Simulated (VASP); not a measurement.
Write the native input for VASP 6.6.1 that does the following.

* Task: single point
* Functional: r2SCAN
* Potentials or basis: VASP PAW PBE potentials, release 64 (P)
* Cutoff: 520 eV
* k mesh: 9 × 9 × 1
* Occupations: gaussian, width 0.02 eV
* Spin: no spin polarisation
* Dipole correction: yes
* Further INCAR settings: ALGO = Normal; EDIFF = 1e-06; NBANDS = 12

System: P, a slab with vacuum.

```
P
1.0
     3.47000    0.00000    0.00000
    -1.73500    3.00511    0.00000
     0.00000    0.00000   28.00000
P
2
Direct
  0.33333 0.66667 0.50468
  0.66667 0.33333 0.49532
```

The input as run:

POSCAR

```
P
1.0
    3.4700000000      0.0000000000      0.0000000000
   -1.7350000000      3.0051081511      0.0000000000
    0.0000000000      0.0000000000     28.0000000000
P
2
Direct
    0.3333333333      0.6666666667      0.5046785714
    0.6666666667      0.3333333333      0.4953214286
```

INCAR.step1

```
ALGO = Normal ; DIPOL = 0.5 0.5 0.500
EDIFF = 1E-4 ; ENCUT = 520
GGA = PE ; IDIPOL = 3
ISMEAR = 0 ; LASPH = True
LCHARG = False ; LDIPOL = True
LREAL = False ; LWAVE = True
NBANDS = 12 ; NELM = 80
PREC = Accurate ; SIGMA = 0.02
```

INCAR.step2

```
ALGO = Normal ; DIPOL = 0.5 0.5 0.500
EDIFF = 1E-6 ; ENCUT = 520
IDIPOL = 3 ; ISIF = 2
ISMEAR = 0 ; ISTART = 1
LASPH = True ; LCHARG = False
LDIPOL = True ; LMIXTAU = True
LREAL = False ; LWAVE = False
METAGGA = R2SCAN ; NBANDS = 12
NELM = 80 ; PREC = Accurate
SIGMA = 0.02
```

KPOINTS

```
k-points
0
Gamma
  9 9 1
```

Potentials or basis: VASP PAW PBE potentials, release 64 (P).

Launch:

```sh
$ cat potpaw_PBE.64/P/POTCAR > POTCAR
$ cp INCAR.step1 INCAR
$ mpirun -np 1 vasp_std > vasp.out
$ cp INCAR.step2 INCAR
$ mpirun -np 1 vasp_std > vasp.out
```

It gave:

```json
{
  "Largest force": "1.356 eV/Å",
  "Band gap on the k mesh": "zero (bands 5 and 6 overlap by 1.89 eV)"
}
```

Caveat: the PAW data sets were made with another functional, which shifts forces and pressure a little.

Run time: 4.7 min on 1 thread of Intel Xeon 8481C, with other jobs on the host, peak memory 0.42 GiB.
